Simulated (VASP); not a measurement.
# CmAs (I4/mmm) in VASP: electric field gradients with PBE

Aim: the electric field gradients of CmAs with PBE.

All numbers are computed with VASP 6.6.1; they aren't measurements. Logs are shortened: lines on timing, memory, paths and dates and some standing lists are left out, and cuts for length are marked.

## 1. The cell of the first run

Symmetry: I4/mmm, No. 139, tetragonal system. The conventional cell has a = 4.237 Å, b = 4.237 Å, c = 5.724 Å, α = 90.00°, β = 90.00°, γ = 90.00°. Cm (site symmetry 4/mmm) has 6 As at 2.86 to 3.00 Å within 3.8 Å. Within 3.8 Å of As (site symmetry 4/mmm) lie 6 Cm at 2.86 to 3.00 Å.

## 2. Electric field gradients, PBE, collinear spin (z stretched by -3 % at fixed volume)

Contents of INCAR:

```
PREC = Accurate ; ENCUT = 520
EDIFF = 1E-8 ; ISMEAR = -1
SIGMA = 0.08 ; LREAL = False
LASPH = True ; NELM = 150
ALGO = Normal ; ISIF = 2
LWAVE = False ; LCHARG = False
ISPIN = 2 ; MAGMOM = 7 0
LORBIT = 11 ; LMAXMIX = 6
GGA = PE ; LEFG = True
NBANDS = 22
```

Contents of KPOINTS:

```
Automatic mesh
0
Gamma
  11 11 11
```

Contents of POSCAR:

```
CmAs
1.0
    0.0000000000      2.9957788601      2.8619850000
    2.9957788601      0.0000000000      2.8619850000
    2.9957788601      2.9957788601      0.0000000000
Cm As
1 1
Direct
    0.5000000000      0.5000000000      0.5000000000
    0.0000000000      0.0000000000      0.0000000000
```

Potentials or basis: VASP PAW PBE potentials, release 64 (Cm, As).

On the command line:

```sh
cat potpaw_PBE.64/Cm/POTCAR potpaw_PBE.64/As/POTCAR > POTCAR
mpirun -np 1 vasp_std > vasp.out
```

OUTCAR:

```text
PREC = Accurate
   ENCUT = 520
   EDIFF = 1E-8
   ISMEAR = -1
   LREAL = False
   LASPH = True
   NELM = 150
   ISIF = 2
   ISPIN = 2
   LORBIT = 11
   GGA = PE

 ion  position               nearest neighbor table
   1  0.500  0.500  0.500-   2 2.86   2 2.86   2 3.00   2 3.00   2 3.00   2 3.00
   2  0.000  0.000  0.000-   1 2.86   1 2.86   1 3.00   1 3.00   1 3.00   1 3.00

  LATTYP: Found a body centered tetragonal cell.
 ALAT       =     4.2366710938
 C/A-ratio  =     1.3510536629

  Lattice vectors:

 A1 = (   0.0000000000,  -2.9957788601,  -2.8619850000)
 A2 = (   0.0000000000,   2.9957788601,  -2.8619850000)
 A3 = (   2.9957788601,   0.0000000000,   2.8619850000)

Analysis of symmetry for initial positions (statically):
=====================================================================
 Subroutine PRICEL returns:
 Original cell was already a primitive cell.

 Routine SETGRP: Setting up the symmetry group for a
 body centered tetragonal supercell.

 Subroutine GETGRP returns: Found 16 space group operations
 (whereof 16 operations were pure point group operations)
 out of a pool of 16 trial point group operations.

The static configuration has the point symmetry D_4h.

Analysis of symmetry for dynamics (positions and initial velocities):
=====================================================================
 Subroutine PRICEL returns:
 Original cell was already a primitive cell.

 Routine SETGRP: Setting up the symmetry group for a
 body centered tetragonal supercell.

 Subroutine GETGRP returns: Found 16 space group operations
 (whereof 16 operations were pure point group operations)
 out of a pool of 16 trial point group operations.

The dynamic configuration has the point symmetry D_4h.

Analysis of structural, dynamic, and magnetic symmetry:
=====================================================================
 Subroutine PRICEL returns:
 Original cell was already a primitive cell.

 Routine SETGRP: Setting up the symmetry group for a
 body centered tetragonal supercell.

 Subroutine GETGRP returns: Found 16 space group operations
 (whereof 16 operations were pure point group operations)
 out of a pool of 16 trial point group operations.

The overall configuration has the point symmetry D_4h.

 Subroutine INISYM returns: Found 16 space group operations
 (whereof 16 operations are pure point group operations),
 and found     1 'primitive' translations

----------------------------------------------------------------------------------------

                                     Primitive cell

  volume of cell :      51.3709

  direct lattice vectors                    reciprocal lattice vectors
     0.000000000  2.995778860  2.861985000    -0.166901505  0.166901505  0.174703921
     2.995778860  0.000000000  2.861985000     0.166901505 -0.166901505  0.174703921
     2.995778860  2.995778860  0.000000000     0.166901505  0.166901505 -0.174703921

  length of vectors
     4.143144834  4.143144834  4.236671094     0.293655724  0.293655724  0.293655724

  position of ions in fractional coordinates (direct lattice)
     0.500000000  0.500000000  0.500000000
     0.000000000  0.000000000  0.000000000

  ion indices of the primitive-cell ions
   primitive index   ion index
                 1           1
                 2           2

----------------------------------------------------------------------------------------

 KPOINTS: Automatic mesh

Automatic generation of k-mesh.
 Grid dimensions read from file:
 generate k-points for:   11   11   11

 Generating k-lattice:

  Cartesian coordinates                     Fractional coordinates (reciprocal lattice)
    -0.015172864  0.015172864  0.015882175     0.090909091  0.000000000  0.000000000
     0.015172864 -0.015172864  0.015882175     0.000000000  0.090909091  0.000000000
     0.015172864  0.015172864 -0.015882175    -0.000000000 -0.000000000  0.090909091

  Length of vectors
     0.026695975  0.026695975  0.026695975

  Shift w.r.t. Gamma in fractional coordinates (k-lattice)
     0.000000000  0.000000000  0.000000000

 Subroutine IBZKPT returns following result:
 ===========================================

 Found    126 irreducible k-points:

 Following reciprocal coordinates:
            Coordinates               Weight
  0.000000  0.000000  0.000000      1.000000
  0.090909  0.000000  0.000000      8.000000
  0.181818  0.000000  0.000000      8.000000
  0.272727  0.000000  0.000000      8.000000
  0.363636  0.000000  0.000000      8.000000
  0.454545  0.000000  0.000000      8.000000
[... 16 lines left out ...]
 -0.272727  0.181818  0.000000      8.000000
 -0.181818  0.181818  0.000000      4.000000
 [... further k-points ...]
   k-points           NKPTS =    126   k-points in BZ     NKDIM =    126   number of bands    NBANDS=     22
   number of dos      NEDOS =    301   number of ions     NIONS =      2
   total plane-waves  NPLWV =  32768
   dimension x,y,z NGX =    32 NGY =   32 NGZ =   32
   dimension x,y,z NGXF=    64 NGYF=   64 NGZF=   64
   ions per type =               1   1
   NGX,Y,Z   is equivalent  to a cutoff of  12.84, 12.84, 12.56 a.u.
   NGXF,Y,Z  is equivalent  to a cutoff of  25.68, 25.68, 25.11 a.u.
 SYSTEM =  unknown system
   PREC   = accura    normal or accurate (medium, high low for compatibility)
   ISTART =      0    job   : 0-new  1-cont  2-samecut
   ICHARG =      2    charge: 1-file 2-atom 10-const
   ISPIN  =      2    spin polarized calculation?
   LNONCOLLINEAR =      F non collinear calculations
   LSORBIT =      F    spin-orbit coupling
   LASPH  =      T    aspherical Exc in radial PAW
   ENCUT  =  520.0 eV  38.22 Ry    6.18 a.u.   7.70  7.70  7.88*2*pi/ulx,y,z
   NELM   =    150;   NELMIN=  2; NELMDL= -5     # of ELM steps
   EDIFF  = 0.1E-07   stopping-criterion for ELM
   LREAL  =      F    real-space projection
   EDIFFG = 0.1E-06   stopping-criterion for IOM
   NSW    =      0    number of steps for IOM
   IBRION =     -1    ionic relax: 0-MD 1-quasi-New 2-CG
   NFREE  =      0    steps in history (QN), initial steepest desc. (CG)
   ISIF   =      2    stress and relaxation
   ISYM   =      2    0-nonsym 1-usesym 2-fastsym
   POTIM  = 0.5000    time-step for ionic-motion
   TEBEG  =    0.0;   TEEND  =   0.0 temperature during run
   PSTRESS=    0.0 pullay stress
   NELECT =      23.0000    total number of electrons
   NUPDOWN=      -1.0000    fix difference up-down
   EMIN   =  10.00;   EMAX   =-10.00  energy-range for DOS
   EFERMI =   0.00;   METHOD = LEGACY
   ISMEAR =    -1;   SIGMA  =   0.08  broadening in eV -4-tet -1-fermi 0-gaus
   EFERMI_NEDOS =   21; number of points for ismear=-14 and -15
   IALGO  =     38    algorithm
   IMIX   =      4    mixing-type and parameters
     AMIX     =   0.40;   BMIX     =  1.00
     AMIX_MAG =   1.60;   BMIX_MAG =  1.00
  volume/ion in A,a.u.               =      25.69       173.33
  Fermi-wavevector in a.u.,A,eV,Ry     =   1.252406  2.366704 21.341023  1.568521
  Thomas-Fermi vector in A             =   2.386308
   LORBIT       =     11    0 simple, 1 ext, 2 COOP (PROOUT), +10 PAW based schemes
   GGA     = PE    functional components
   LHFCALC =     F    Hartree Fock is set to
   AEXX    =    0.0000 exact exchange contribution
   IVDW    =     0    specifies the selected vdW correction
   LEPSILON=     F    determine dielectric tensor
   LRPA    =     F    only Hartree local field effects (RPA)
 spin polarized calculation
  energy-cutoff  :      520.00
  volume of cell :       51.37
 maximum number of plane-waves:      1403
   NGX = 15   NGY = 15   NGZ = 15

 number of electron      23.0000001 magnetization       6.9607625

 Free energy of the ion-electron system (eV)
  ---------------------------------------------------
  ext. energy  EPLUGINS =         0.00000000
  ---------------------------------------------------
  free energy    TOTEN  =       -25.03388942 eV

  energy without entropy =      -25.02657607  energy(sigma->0) =      -25.03023275

 E-fermi :   7.5378     XC(G=0): -10.5332

 val. band max:        7.5146483100   @ k =   0.3636   0.0000   0.3636
 cond. band min:       7.5483093729   @ k =   0.4545   0.3636   0.0000
 fundamental gap:      0.0336610629
 Fermi energy:         7.5377894810

 spin component 1

 k-point     1 :       0.0000    0.0000    0.0000
  band No.  band energies     occupation
      1     -44.3620      1.00000
      2     -14.0906      1.00000
      3     -14.0803      1.00000
      4     -14.0803      1.00000
      5      -3.7102      1.00000
      6       4.4247      1.00000
[... 14 lines left out ...]
     21      10.3708      0.00000
     22      15.2859      0.00000

 k-point     2 :       0.0909    0.0000    0.0000
  band No.  band energies     occupation
      1     -44.3616      1.00000
      2     -14.1136      1.00000
      3     -14.0866      1.00000
      4     -14.0833      1.00000
      5      -3.5957      1.00000
      6       4.3706      1.00000
[... 542 lines left out ...]
 k-point    24 :      -0.1818    0.1818    0.0000
  band No.  band energies     occupation
      1     -44.3583      1.00000
      2     -14.2444      1.00000
      3     -14.1612      1.00000
      4     -14.0977      1.00000
      5      -2.8280      1.00000
      6       3.7472      1.00000
[... 14 lines left out ...]
     21      14.1849      0.00000
     22      16.3655      0.00000

 [... further k-points ...]

 spin component 2

 k-point     1 :       0.0000    0.0000    0.0000
  band No.  band energies     occupation
      1     -40.6561      1.00000
      2     -11.3869      1.00000
      3     -11.3676      1.00000
      4     -11.3676      1.00000
      5      -3.6518      1.00000
      6       6.6867      0.99998
[... 14 lines left out ...]
     21      11.1901      0.00000
     22      16.0802      0.00000

 k-point     2 :       0.0909    0.0000    0.0000
  band No.  band energies     occupation
      1     -40.6555      1.00000
      2     -11.4207      1.00000
      3     -11.3781      1.00000
      4     -11.3714      1.00000
      5      -3.5277      1.00000
      6       6.3182      1.00000
[... 542 lines left out ...]
 k-point    24 :      -0.1818    0.1818    0.0000
  band No.  band energies     occupation
      1     -40.6510      1.00000
      2     -11.6134      1.00000
      3     -11.4824      1.00000
      4     -11.3878      1.00000
      5      -2.7383      1.00000
      6       4.3735      1.00000
[... 14 lines left out ...]
     21      15.0735      0.00000
     22      17.1883      0.00000

 [... further k-points ...]
[... 5 lines left out ...]
  --------------------------------------------------------------------------------------
  -------------------------------------------------------------------------------------
  Total       -0.5364842     -0.5364842      1.9482399      0.0000000     -0.0000000     -0.0000000
  in kB      -16.7321087    -16.7321087     60.7625729      0.0000000     -0.0000000     -0.0000000
  external PRESSURE =       9.0994518 kB  Pullay stress =       0.0000000 kB

 VOLUME and BASIS-vectors are now :
 -----------------------------------------------------------------------------
  energy-cutoff  :      520.00
  volume of cell :       51.37
      direct lattice vectors                 reciprocal lattice vectors
     0.000000000  2.995778860  2.861985000    -0.166901505  0.166901505  0.174703921
     2.995778860  0.000000000  2.861985000     0.166901505 -0.166901505  0.174703921
     2.995778860  2.995778860  0.000000000     0.166901505  0.166901505 -0.174703921

 POSITION                                       TOTAL-FORCE (eV/Angst)
 -----------------------------------------------------------------------------------
      2.99578      2.99578      2.86198         0.000000     -0.000000     -0.000000
      0.00000      0.00000      0.00000        -0.000000      0.000000      0.000000
 -----------------------------------------------------------------------------------
    total drift:                               -0.000000     -0.000000      0.000000

  FREE ENERGIE OF THE ION-ELECTRON SYSTEM (eV)
  ---------------------------------------------------
  free  energy   TOTEN  =       -25.0338894244 eV

  energy  without entropy=      -25.0265760732  energy(sigma->0) =      -25.03023275

 Electric field gradients (V/A^2)
---------------------------------------------------------------------
 ion       V_xx      V_yy      V_zz      V_xy      V_xz      V_yz
---------------------------------------------------------------------
   1      81.777    81.777  -163.553     0.000    -0.000    -0.000
   2      18.481    18.481   -36.962     0.000    -0.000    -0.000
---------------------------------------------------------------------

 Electric field gradients after diagonalization (V/A^2)
 (convention: |V_zz| > |V_xx| > |V_yy|)
----------------------------------------------------------------------
 ion       V_xx      V_yy      V_zz     asymmetry (V_yy - V_xx)/ V_zz
----------------------------------------------------------------------
   1      81.777    81.776  -163.553       0.000
   2      18.481    18.481   -36.962       0.000
----------------------------------------------------------------------

           NMR quadrupolar parameters

 Cq : quadrupolar parameter    Cq=e*Q*V_zz/h
 eta: asymmetry parameters     (V_yy - V_xx)/ V_zz
 Q  : nuclear electric quadrupole moment in mb (millibarn)
----------------------------------------------------------------------
 ion       Cq(MHz)       eta       Q (mb)
----------------------------------------------------------------------
   1      -0.395       0.000       1.000
   2      -0.089       0.000       1.000
----------------------------------------------------------------------

 total charge

# of ion       s       p       d       f       tot
--------------------------------------------------
    1        2.155   6.261   0.744   6.985  16.145
    2        1.210   1.638   0.020   0.000   2.868
--------------------------------------------------
tot          3.365   7.899   0.763   6.985  19.012

 magnetization (x)

# of ion       s       p       d       f       tot
--------------------------------------------------
    1        0.020  -0.104   0.167   6.652   6.735
    2       -0.011  -0.093   0.009   0.000  -0.094
--------------------------------------------------
tot          0.009  -0.197   0.176   6.652   6.641
```

Run time: 6.4 min. Hardware: 1 thread of Intel Xeon Platinum 8259CL at 2.50GHz (Skylake/Cascade Lake), shared host; peak memory 0.4 GiB.

What came out:

* Free energy: -25.0339 eV
* Pressure: 0.9 GPa
* Band gap on the k mesh: zero (filled and empty bands overlap)
* Net moment: 6.96 μB per cell
* Site moments: Cm +6.74; As -0.09 μB
* Largest electric field gradient by atom: Cm -163.6; As -37.0 V/Å²
* Valence electrons inside the program's atomic spheres: Cm 16.14; As 2.87

Electric field gradients, principal values (V/Å²):
```tsv
atom	least	middle	greatest (by size)
1 Cm	81.776	81.777	-163.553
2 As	18.481	18.481	-36.962
```

Caveat: the magnetic or orbital state may not be the lowest; the stress differs along the axes, from -2 to 6 GPa; without QUAD_EFG the Cq values of the log hold for a quadrupole moment of 1 mb, not for the nuclei; spin-orbit coupling is left out, which moves the levels of the heavy elements.

The gap in the log of VASP goes by the Fermi energy; the results here count the filled bands.